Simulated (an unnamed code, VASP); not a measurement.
One calculation of InAs, two programs

```
CELL_PARAMETERS angstrom
0.00000 3.05459 3.05459
3.05459 0.00000 3.05459
3.05459 3.05459 0.00000
ATOMIC_POSITIONS crystal
In 0.00000 0.00000 0.00000
As 0.25000 0.25000 0.25000
```

Alike in both runs: task single point; functional HSE06; k mesh 6 × 6 × 6; occupations fermi-dirac, width 0.02 eV; no spin polarisation.

|  | VASP | unnamed code |
| --- | --- | --- |
| version | VASP 6.6.1 | unnamed code |
| potentials or method | VASP PAW PBE potentials, release 64 (In_d, As) | plane waves, PAW |
| plane-wave cutoff (eV) | 520 | 420 |
| valence electrons in the cell | 18 | 28 |

```tsv
	VASP	unnamed code	unnamed code less VASP
pressure (GPa)	-0.2	0.0	+0.20
```

VASP's potentials hold 18 valence electrons a cell and the unnamed code's 28, so a difference there can come from the potentials and not from the codes. The unnamed code's warnings: stress exchange threshold loose, stress scf threshold loose.

Run times:

- unnamed code: 143 s of wall time on 2 threads of an Arm Neoverse N1, started by `dft run input.yaml --threads 2 --pin off --max-ram 2211MiB --backend cpu --events-out ev --progress --plain --runs-dir out`.

Each time is that of a single run on a shared host, so it is rough. A time includes anything else that the run computed. The unnamed code was a development build.
